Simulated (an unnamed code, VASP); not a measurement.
## Al in VASP and in the unnamed code

```
Al
1.0
    -3.63301    3.63301    2.17254
     3.63301   -3.63301    2.17254
     3.63301    3.63301   -2.17254
Al
6
Cartesian
  0.0000 0.0000 2.1725
  3.6330 0.0000 1.0863
  1.8165 3.2710 1.6294
  -1.8165 3.9950 1.6294
  0.3620 1.8165 0.5431
  -0.3620 5.4495 0.5431
```

Alike in both runs: task single point; functional PBE; k mesh 6 × 6 × 6; occupations gaussian, width 0.1 eV; no spin polarisation.

|  | VASP | unnamed code |
| --- | --- | --- |
| version | VASP 6.6.1 | unnamed code |
| potentials or method | VASP PAW PBE potentials, release 64 (Al) | scalar-relativistic, plane waves, PAW |
| plane-wave cutoff (eV) | 520 | 420 |
| valence electrons in the cell | 18 | 18 |

|  | VASP | unnamed code | unnamed code less VASP |
| --- | --- | --- | --- |
| gap on the k mesh at the Fermi level (eV) | none | none | - |
| pressure (GPa) | 16.9 | 16.9 | 0.00 |
| traceless stress, the component that is largest in VASP (GPa) | -1.51 | -1.50 | +0.008 |
| rms of the force components (eV/Å) | 1.421 | 1.420 | -0.0008 |

Atom by atom the forces differ by 0.001 eV/Å (rms over components). A gap of «none» marks a metal or a gap that the smearing closes.

Cost of the runs:

|  | VASP | unnamed code |
| --- | --- | --- |
| wall time | not given | 13 s |
| run on | 1 core | 1 thread |
| processor | AMD EPYC 7R43 (Zen 3) | Intel Xeon at 2.5 GHz (Skylake/Cascade Lake) |
| launch command | `mpirun -np 1 vasp_std > vasp.out` | `dft run input.yaml --threads 1 --pin off --max-ram 2560MiB --backend cpu --events-out ev --progress --plain --runs-dir out` |

Each run was timed once on a shared host, so it is rough. A time includes anything else that the run computed. The unnamed code was a development build.
